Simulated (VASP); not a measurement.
Runs of VASP 6.6.1 on TePb. The structure is that of space group Fm-3m (No. 225), or close to it. The cells are those of the table. 

```csv
task,cell,k mesh,smearing,gap on the mesh (eV),pressure (GPa)
single point,"a = 4.488 Å, angles 60.0°, 2 atoms",8 × 8 × 8,gaussian 0.02 eV,0.61,5.0
relaxation of cell and atoms,"relaxed from a = 4.647 Å, angles 60.0°, 2 atoms",8 × 8 × 8,gaussian 0.01 eV,0.83,0.0
single point,"a = 4.493 Å, angles 60.0°, 2 atoms",6 × 6 × 6,gaussian 0.1 eV,(b),(a)
relaxation of cell and atoms,"relaxed to 0.85 GPa from a = 4.569 Å, angles 60.0°, 2 atoms",6 × 6 × 6,gaussian 0.1 eV,0.79,0.9
```

Alike in all rows: level PBE; potentials or basis VASP PAW PBE potentials, release 64 (Te, Pb_d); no spin polarisation; cutoff (eV) 500.

**Question.** Fill in the values left out.

**Answer.** (a) 4.8; (b) 0.62.

Caveats: spin-orbit coupling is left out, which moves the levels of the heavy elements; the cell stands under pressure (at least some runs); the cell is relaxed towards a set pressure, so the run minimises the enthalpy, not the energy (at least some runs).

A k mesh can miss the band edges, and the runs leave out spin-orbit coupling on Pb, Te.

Wall time of the runs with 2 atoms in the input: PBE single point (2 runs), 29 to 33 s each; PBE cell relaxation (2 runs), 49 to 64 s each. They ran on one MPI rank of Intel Xeon (Emerald Rapids) or Intel Xeon 8481C. Launch command: `mpirun -np 1 vasp_std > vasp.out`. Each time covers all that its run computed. The hosts were shared, so the times are rough.
